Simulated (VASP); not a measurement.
# Mg8HO8 (a cell with a defect) in VASP: relaxation of the atoms with PBE

Aim: the relaxation of the atoms of Mg8HO8 (a cell with a defect) with PBE.

All numbers are computed with VASP 6.6.1; they aren't measurements. Logs are shortened: lines on timing, memory, paths and dates and some standing lists are left out, and cuts for length are marked.

## 1. The cell of the first run

The cell holds a defect, 17 atoms: a = 5.947 Å, b = 5.947 Å, c = 5.947 Å, α = 60.00°, β = 60.00°, γ = 60.00°.

## 2. Relaxation of the atoms, PBE, collinear spin

INCAR

```
SYSTEM = Mg8HO8
PREC = Accurate ; ENCUT = 520
EDIFF = 1E-7 ; ISMEAR = 0
SIGMA = 0.05 ; LREAL = Auto
LASPH = .True. ; NELM = 150
ALGO = Normal ; ISIF = 2
LWAVE = .False. ; LCHARG = .False.
ISPIN = 2 ; MAGMOM = 0 0 0 0 0 0 0 0 0 0 0 0 0 0 0 0 1
LORBIT = 11 ; GGA = PE
IBRION = 2 ; NSW = 80
EDIFFG = -0.03 ; KPAR = 2
NCORE = 2
```

KPOINTS

```
Automatic mesh
0
Gamma
  2 2 2
  0 0 0
```

POSCAR

```
Mg8HO8
1.0
    0.0000000000      4.2052000000      4.2052000000
    4.2052000000      0.0000000000      4.2052000000
    4.2052000000      4.2052000000      0.0000000000
Mg O H
8 8 1
Direct
    0.0000000000      0.0000000000      0.0000000000
    0.0000000000      0.0000000000      0.5000000000
    0.0000000000      0.5000000000      0.0000000000
    0.0000000000      0.5000000000      0.5000000000
    0.5000000000      0.0000000000      0.0000000000
    0.5000000000      0.0000000000      0.5000000000
    0.5000000000      0.5000000000      0.0000000000
    0.5000000000      0.5000000000      0.5000000000
    0.2500000000      0.2500000000      0.2500000000
    0.2500000000      0.2500000000      0.7500000000
    0.2500000000      0.7500000000      0.2500000000
    0.2500000000      0.7500000000      0.7500000000
    0.7500000000      0.2500000000      0.2500000000
    0.7500000000      0.2500000000      0.7500000000
    0.7500000000      0.7500000000      0.2500000000
    0.7500000000      0.7500000000      0.7500000000
    0.6074813800      0.6330973400      0.6379886700
```

Potentials or basis: VASP PAW PBE potentials, release 64 (Mg, O, H).

Started as:

```console
$ cat potpaw_PBE.64/Mg/POTCAR potpaw_PBE.64/O/POTCAR potpaw_PBE.64/H/POTCAR > POTCAR
$ mpirun -np 4 vasp_std > vasp.out
```

OUTCAR:

```text
SYSTEM = Mg8HO8
   PREC = Accurate
   ENCUT = 520
   EDIFF = 1E-7
   ISMEAR = 0
   LREAL = Auto
   LASPH = .True.
   NELM = 150
   ISIF = 2
   ISPIN = 2
   LORBIT = 11
   GGA = PE
   IBRION = 2
   NSW = 80
   EDIFFG = -0.03

 ion  position               nearest neighbor table
   1  0.000  0.000  0.000-  10 2.10  11 2.10  12 2.10  13 2.10  14 2.10  15 2.10   2 2.97   3 2.97
                             5 2.97   2 2.97   4 2.97   6 2.97   3 2.97   4 2.97   7 2.97   5 2.97
   2  0.000  0.000  0.500-   9 2.10  11 2.10  12 2.10  13 2.10  14 2.10  16 2.10   1 2.97   4 2.97
                             6 2.97   1 2.97   3 2.97   5 2.97   3 2.97   4 2.97   8 2.97   5 2.97
   3  0.000  0.500  0.000-   9 2.10  10 2.10  12 2.10  13 2.10  15 2.10  16 2.10   1 2.97   4 2.97
                             7 2.97   2 2.97   4 2.97   8 2.97   1 2.97   2 2.97   5 2.97   5 2.97
   4  0.000  0.500  0.500-  17 1.91  10 2.10  11 2.10  14 2.10  15 2.10  16 2.10   9 2.10   3 2.97
                             8 2.97   2 2.97   1 2.97   3 2.97   7 2.97   1 2.97   2 2.97   6 2.97
   5  0.500  0.000  0.000-   9 2.10  10 2.10  11 2.10  14 2.10  15 2.10  16 2.10   1 2.97   6 2.97
                             7 2.97   2 2.97   6 2.97   8 2.97   3 2.97   7 2.97   8 2.97   1 2.97
   6  0.500  0.000  0.500-  17 1.78  10 2.10  12 2.10  13 2.10  15 2.10  16 2.10   9 2.10   5 2.97
                             8 2.97   2 2.97   1 2.97   5 2.97   7 2.97   4 2.97   7 2.97   8 2.97
   7  0.500  0.500  0.000-  17 1.76  11 2.10  12 2.10  13 2.10  14 2.10  16 2.10   9 2.10   5 2.97
                             8 2.97   3 2.97   4 2.97   6 2.97   8 2.97   1 2.97   5 2.97   6 2.97
   8  0.500  0.500  0.500-  17 1.84  11 2.10  12 2.10  13 2.10  14 2.10  15 2.10  10 2.10   6 2.97
                             7 2.97   4 2.97   3 2.97   5 2.97   7 2.97   2 2.97   5 2.97   6 2.97
   9  0.250  0.250  0.250-   2 2.10   3 2.10   4 2.10   5 2.10   6 2.10   7 2.10
  10  0.250  0.250  0.750-   1 2.10   3 2.10   4 2.10   5 2.10   6 2.10   8 2.10
  11  0.250  0.750  0.250-   1 2.10   2 2.10   4 2.10   5 2.10   7 2.10   8 2.10
  12  0.250  0.750  0.750-   1 2.10   2 2.10   3 2.10   6 2.10   7 2.10   8 2.10
  13  0.750  0.250  0.250-   1 2.10   2 2.10   3 2.10   6 2.10   7 2.10   8 2.10
  14  0.750  0.250  0.750-   1 2.10   2 2.10   4 2.10   5 2.10   7 2.10   8 2.10
  15  0.750  0.750  0.250-   1 2.10   3 2.10   4 2.10   5 2.10   6 2.10   8 2.10
  16  0.750  0.750  0.750-   2 2.10   3 2.10   4 2.10   5 2.10   6 2.10   7 2.10
  17  0.607  0.633  0.638-   7 1.76   6 1.78   8 1.84   4 1.91

  LATTYP: Found a face centered cubic cell.
 ALAT       =     8.4104000000

  Lattice vectors:

 A1 = (   0.0000000000,   4.2052000000,   4.2052000000)
 A2 = (   4.2052000000,   0.0000000000,   4.2052000000)
 A3 = (   4.2052000000,   4.2052000000,   0.0000000000)

Analysis of symmetry for initial positions (statically):
=====================================================================
 Subroutine PRICEL returns:
 Original cell was already a primitive cell.

 Routine SETGRP: Setting up the symmetry group for a
 face centered cubic supercell.

 Subroutine GETGRP returns: Found  1 space group operations
 (whereof  1 operations were pure point group operations)
 out of a pool of 48 trial point group operations.

The static configuration has the point symmetry C_1 .

Analysis of symmetry for dynamics (positions and initial velocities):
=====================================================================
 Subroutine PRICEL returns:
 Original cell was already a primitive cell.

 Routine SETGRP: Setting up the symmetry group for a
 face centered cubic supercell.

 Subroutine GETGRP returns: Found  1 space group operations
 (whereof  1 operations were pure point group operations)
 out of a pool of 48 trial point group operations.

The dynamic configuration has the point symmetry C_1 .

Analysis of structural, dynamic, and magnetic symmetry:
=====================================================================
 Subroutine PRICEL returns:
 Original cell was already a primitive cell.

 Routine SETGRP: Setting up the symmetry group for a
 face centered cubic supercell.

 Subroutine GETGRP returns: Found  1 space group operations
 (whereof  1 operations were pure point group operations)
 out of a pool of 48 trial point group operations.

The overall configuration has the point symmetry C_1 .

 Subroutine INISYM returns: Found  1 space group operations
 (whereof  1 operations are pure point group operations),
 and found     1 'primitive' translations

----------------------------------------------------------------------------------------
[... 98 lines left out ...]
   ISTART =      0    job   : 0-new  1-cont  2-samecut
   ICHARG =      2    charge: 1-file 2-atom 10-const
   ISPIN  =      2    spin polarized calculation?
   LNONCOLLINEAR =      F non collinear calculations
   LSORBIT =      F    spin-orbit coupling
   LASPH  =      T    aspherical Exc in radial PAW
   ENCUT  =  520.0 eV  38.22 Ry    6.18 a.u.  11.06 11.06 11.06*2*pi/ulx,y,z
   NELM   =    150;   NELMIN=  2; NELMDL= -5     # of ELM steps
   EDIFF  = 0.1E-06   stopping-criterion for ELM
   LREAL  =      T    real-space projection
   EDIFFG = -.3E-01   stopping-criterion for IOM
   NSW    =     80    number of steps for IOM
   IBRION =      2    ionic relax: 0-MD 1-quasi-New 2-CG
   NFREE  =      1    steps in history (QN), initial steepest desc. (CG)
   ISIF   =      2    stress and relaxation
   ISYM   =      2    0-nonsym 1-usesym 2-fastsym
   POTIM  = 0.5000    time-step for ionic-motion
   TEBEG  =    0.0;   TEEND  =   0.0 temperature during run
   PSTRESS=    0.0 pullay stress
   NELECT =      65.0000    total number of electrons
   NUPDOWN=      -1.0000    fix difference up-down
   EMIN   =  10.00;   EMAX   =-10.00  energy-range for DOS
   EFERMI =   0.00;   METHOD = LEGACY
   ISMEAR =     0;   SIGMA  =   0.05  broadening in eV -4-tet -1-fermi 0-gaus
   EFERMI_NEDOS =   21; number of points for ismear=-14 and -15
   IALGO  =     38    algorithm
   IMIX   =      4    mixing-type and parameters
     AMIX     =   0.40;   BMIX     =  1.00
     AMIX_MAG =   1.60;   BMIX_MAG =  1.00
  volume/ion in A,a.u.               =       8.75        59.04
  Fermi-wavevector in a.u.,A,eV,Ry     =   1.242365  2.347730 21.000204  1.543471
  Thomas-Fermi vector in A             =   2.376723
   LORBIT       =     11    0 simple, 1 ext, 2 COOP (PROOUT), +10 PAW based schemes
   GGA     = PE    functional components
   LHFCALC =     F    Hartree Fock is set to
   AEXX    =    0.0000 exact exchange contribution
   IVDW    =     0    specifies the selected vdW correction
   LEPSILON=     F    determine dielectric tensor
   LRPA    =     F    only Hartree local field effects (RPA)
 conjugate gradient relaxation of ions
 spin polarized calculation
 Gauss-broadening in eV      SIGMA  =   0.05
  energy-cutoff  :      520.00
  volume of cell :      148.73
 maximum number of plane-waves:      4015
 NGX is ok and might be reduce to    48

--------------------------------------- Ionic step        1  -------------------------------------------

 number of electron      65.0000035 magnetization       0.7500800

 Free energy of the ion-electron system (eV)
  ---------------------------------------------------
  ext. energy  EPLUGINS =         0.00000000
  ---------------------------------------------------
  free energy    TOTEN  =       -94.18142188 eV

  energy without entropy =      -94.17666501  energy(sigma->0) =      -94.17904345

------------------------ aborting loop because EDIFF is reached ----------------------------------------

  FORCE on cell =-STRESS in cart. coord.  units (eV):
  Direction    XX          YY          ZZ          XY          YZ          ZX
  --------------------------------------------------------------------------------------
  -------------------------------------------------------------------------------------
  Total       10.4964794     10.6228633     10.6021178      0.0470382     -0.1248642      0.0014938
  in kB      113.0743966    114.4358794    114.2123968      0.5067236     -1.3451118      0.0160916
  external PRESSURE =     113.9075576 kB  Pullay stress =       0.0000000 kB
[... 134 lines left out ...]
  FREE ENERGIE OF THE ION-ELECTRON SYSTEM (eV)
  ---------------------------------------------------
  free  energy   TOTEN  =       -94.4619046127 eV

  energy  without entropy=      -94.4571122377  energy(sigma->0) =      -94.45950843

[... ionic steps 4 to 7 ...]

--------------------------------------- Ionic step        8  -------------------------------------------

 number of electron      65.0000006 magnetization       0.7500000

------------------------ aborting loop because EDIFF is reached ----------------------------------------
[... 97 lines left out ...]
--------------------------------------- Ionic step       10  -------------------------------------------

 number of electron      65.0000005 magnetization       0.7500000

 Free energy of the ion-electron system (eV)
  ---------------------------------------------------
  ext. energy  EPLUGINS =         0.00000000
  ---------------------------------------------------
  free energy    TOTEN  =       -94.47346468 eV

  energy without entropy =      -94.46864405  energy(sigma->0) =      -94.47105437

 E-fermi :   6.4506     XC(G=0): -11.1926

 val. band max:        6.4354935419   @ k =   0.5000   0.0000   0.5000
 cond. band min:       7.1317715125   @ k =   0.0000   0.0000   0.5000
 fundamental gap:      0.6962779706
 Fermi energy:         6.4505655336

 spin component 1

 k-point     1 :       0.0000    0.0000    0.0000
  band No.  band energies     occupation
      1     -14.0955      1.00000
      2     -12.8112      1.00000
      3     -12.7495      1.00000
      4     -12.7486      1.00000
      5     -12.7480      1.00000
      6     -12.4849      1.00000
[... 349 lines left out ...]
     41      14.5626      0.00000
     42      14.6904      0.00000
 Fermi energy:         6.4505655336

 spin component 2

 k-point     1 :       0.0000    0.0000    0.0000
  band No.  band energies     occupation
      1     -14.0252      1.00000
      2     -12.7262      1.00000
      3     -12.7148      1.00000
      4     -12.7127      1.00000
      5     -12.7104      1.00000
      6     -12.3801      1.00000
[... 393 lines left out ...]
  FREE ENERGIE OF THE ION-ELECTRON SYSTEM (eV)
  ---------------------------------------------------
  free  energy   TOTEN  =       -94.4734646787 eV

  energy  without entropy=      -94.4686440535  energy(sigma->0) =      -94.47105437

 reached required accuracy - stopping structural energy minimisation

 total charge

# of ion       s       p       d       tot
------------------------------------------
    1        0.153   0.189   0.086   0.428
    2        0.153   0.189   0.086   0.428
    3        0.153   0.189   0.086   0.428
    4        0.149   0.182   0.082   0.412
    5        0.153   0.189   0.086   0.427
    6        0.149   0.182   0.082   0.412
[... 9 lines left out ...]
   16        1.554   3.545   0.000   5.099
   17        0.556   0.019   0.000   0.575
--------------------------------------------------
tot         14.147  29.960   0.671  44.777

 magnetization (x)

# of ion       s       p       d       tot
------------------------------------------
    1        0.000   0.001   0.001   0.002
    2        0.000   0.001   0.001   0.002
    3        0.000   0.001   0.001   0.002
    4       -0.001   0.001   0.002   0.003
    5        0.000   0.001   0.001   0.002
    6       -0.001   0.001   0.002   0.003
[... 9 lines left out ...]
   16        0.007   0.077   0.000   0.083
   17        0.216   0.001   0.000   0.217
--------------------------------------------------
tot          0.240   0.314   0.012   0.565
```

Run time: 5.8 min. Hardware: 4 MPI ranks of Oxide Virtual Turin-like, shared host; peak memory 0.27 GiB.

Results:

- Free energy: -94.4735 eV
- Energy gained by relaxing: 17.2 meV/atom
- Ionic steps: 10
- Pressure after relaxing: 11.1 GPa
- Largest force after relaxing: 0.020 eV/Å
- Net moment: 0.75 μB per cell
- Site moments: Mg +0.00; O -0.00, +0.08 (each value once); H +0.22 μB
- Valence electrons inside the program's atomic spheres: Mg 0.43, 0.41 (each value once); O 5.11, 5.10 (each value once); H 0.57

Forces on the atoms (eV/Å):
```
Mg   0.016  0.001 -0.003
Mg   0.004 -0.009  0.002
Mg   0.007  0.003 -0.011
Mg  -0.008 -0.007 -0.002
Mg   0.015 -0.004 -0.009
Mg  -0.013  0.001  0.010
Mg  -0.009  0.010  0.001
Mg  -0.014  0.007  0.012
O   -0.002 -0.001 -0.001
O    0.001  0.002 -0.001
O    0.001 -0.001  0.001
O    0.003 -0.001 -0.001
O    0.001 -0.002 -0.003
O    0.000 -0.001  0.001
O   -0.001  0.001  0.000
O    0.003 -0.001 -0.001
H   -0.005  0.002  0.003
```

The path:
| step | energy change (eV) | largest force (eV/Å) | pressure (GPa) |
| --- | --- | --- | --- |
| 1 | 0.0000 | 1.7298 | 11.39 |
| 2 | -0.2791 | 0.2092 | 11.09 |
| 3 | -0.2805 | 0.2180 | 11.10 |
| 4 | -0.2866 | 0.1631 | 11.12 |
| 5 | -0.2866 | 0.1641 | 11.12 |
| 6 | -0.2885 | 0.1224 | 11.10 |
| 7 | -0.2896 | 0.0862 | 11.08 |
| 8 | -0.2911 | 0.0611 | 11.08 |
| 9 | -0.2916 | 0.0457 | 11.09 |
| 10 | -0.2920 | 0.0195 | 11.09 |

Final structure:
```cif
data_structure
_symmetry_space_group_name_H-M 'P 1'
_symmetry_Int_Tables_number 1
_cell_length_a 5.9471
_cell_length_b 5.9471
_cell_length_c 5.9471
_cell_angle_alpha 60.000
_cell_angle_beta 60.000
_cell_angle_gamma 60.000
_cell_volume 148.73
loop_
_atom_site_label
_atom_site_type_symbol
_atom_site_fract_x
_atom_site_fract_y
_atom_site_fract_z
_atom_site_occupancy
Mg1 Mg 0.99900 0.00026 0.00053 1
Mg2 Mg 0.99901 0.00035 0.50093 1
Mg3 Mg 0.99901 0.50068 0.00061 1
Mg4 Mg 0.00304 0.49915 0.49950 1
Mg5 Mg 0.49979 0.00018 0.00042 1
Mg6 Mg 0.49730 0.00500 0.49941 1
Mg7 Mg 0.49734 0.49908 0.00527 1
Mg8 Mg 0.49724 0.49911 0.49946 1
O1 O 0.24918 0.25064 0.25092 1
O2 O 0.24917 0.25061 0.75028 1
O3 O 0.24919 0.74997 0.25088 1
O4 O 0.23237 0.75597 0.75626 1
O5 O 0.74855 0.25063 0.25092 1
O6 O 0.75461 0.23396 0.75618 1
O7 O 0.75457 0.75591 0.23426 1
O8 O 0.75465 0.75591 0.75618 1
H1 H 0.62348 0.62570 0.62599 1
```

Caveat: the k points lie up to 0.65 Å⁻¹ apart; a moment this small can come from the mesh or the smearing.
